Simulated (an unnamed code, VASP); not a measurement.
## One calculation of Pt, two programs

```xyz
2
Lattice="2.7585 0.0000 0.0000 -1.3793 2.5084 0.0000 0.0000 0.0000 4.7814" Properties=species:S:1:pos:R:3 pbc="T T T"
Pt    1.3793    0.8361    3.5860
Pt    0.0000    1.6723    1.1953
```

Change from the starting cell: normal strain along x +0.0000, normal strain along y +0.0500.

Alike in both runs: task single point; functional PBE; k mesh 18 × 18 × 10; occupations gaussian, width 0.15 eV; no spin polarisation.

|  | VASP | unnamed code |
| --- | --- | --- |
| version | VASP 6.6.1 | unnamed code |
| potentials or method | VASP PAW PBE potentials, release 64 (Pt) | scalar-relativistic, plane waves, PAW |
| plane-wave cutoff (eV) | 520 | 420 |
| valence electrons in the cell | 20 | 36 |

VASP gave:

```
gap on the k mesh at the Fermi level (eV)                     : none
pressure (GPa)                                                : -10.5
traceless stress, the component that is largest in VASP (GPa) : -4.68
rms of the force components (eV/Å)                            : 0.011
```

Q: What did the unnamed code give for the same quantities?

A: gap on the k mesh at the Fermi level (eV): none; pressure (GPa): -10.1; traceless stress, the component that is largest in VASP (GPa): -4.75; rms of the force components (eV/Å): 0.011.

Atom by atom the forces differ by 0.000 eV/Å (rms over components). A gap of «none» marks a metal or a gap that the smearing closes. VASP's potentials hold 20 valence electrons a cell and the unnamed code's 36, so a difference there can come from the potentials and not from the codes.

Spin-orbit coupling is off throughout.

Cost of the runs:

|  | VASP | unnamed code |
| --- | --- | --- |
| wall time | not given | 7.1 s |
| run on | 1 core | 1 thread |
| processor | Intel Xeon 8259CL | Intel Xeon 6975P-C (Granite Rapids) |
| launch command | `mpirun -np 1 vasp_std > vasp.out` | `dft run input.yaml --threads 1 --pin off --max-ram 2048MiB --backend cpu --events-out ev --progress --plain --runs-dir out` |

Each run was timed once on a host shared with other jobs, which can slow it. A run may also have computed things that aren't shown. The unnamed code was a development build. These times show the scale of the cost.
